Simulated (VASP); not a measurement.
Here is a VASP 6.6.1 calculation.

File INCAR:

```
SYSTEM = Si3S2
ALGO = Normal ; EDIFF = 1E-6
EDIFFG = -0.01 ; ENCUT = 600
GGA = PE ; IBRION = 2
ISIF = 3 ; ISMEAR = 0
LASPH = .True. ; LCHARG = .False.
LREAL = .False. ; LWAVE = .False.
NELM = 100 ; NSW = 100
PREC = Accurate ; SIGMA = 0.1
```

Contents of KPOINTS:

```
k-points
0
Gamma
  8 8 8
  0 0 0
```

The input POSCAR:

```
Si3S2
1.0
    4.5329198600      0.0000000000      0.0000000000
    0.0000000000      4.5329198600      0.0000000000
    0.0000000000      0.0000000000      4.5329198600
Si S
3 2
Direct
    0.5000000000      0.0000000000      0.0000000000
    0.0000000000      0.5000000000      0.0000000000
    0.0000000000      0.0000000000      0.5000000000
    0.5000000000      0.5000000000      0.5000000000
    0.0000000000      0.0000000000      0.0000000000
```

Potentials or basis: VASP PAW PBE potentials, release 64 (Si, S).

The run is started by

```bash
$ cat potpaw_PBE.64/Si/POTCAR potpaw_PBE.64/S/POTCAR > POTCAR
$ mpirun -np 1 vasp_std > vasp.out
```

Problem. Estimate the space group after relaxing (to 0.1 Å).

Solution. Pm-3m (No. 221).

Problem. Predict the relaxed volume.

Solution. 21.20 Å³/atom.

Final structure:
```
Si S
1.0
     4.73297    0.00000    0.00000
     0.00000    4.73297    0.00000
     0.00000    0.00000    4.73297
Si S
3 2
Cartesian
  2.3665 0.0000 0.0000
  0.0000 2.3665 0.0000
  0.0000 0.0000 2.3665
  2.3665 2.3665 2.3665
  0.0000 0.0000 0.0000
```

Run time: the PBE cell relaxation behind this (5 atoms in its input) took 1.8 min of wall time on one MPI rank of Intel Xeon Platinum 8488C (Sapphire Rapids). The host was shared with other jobs.
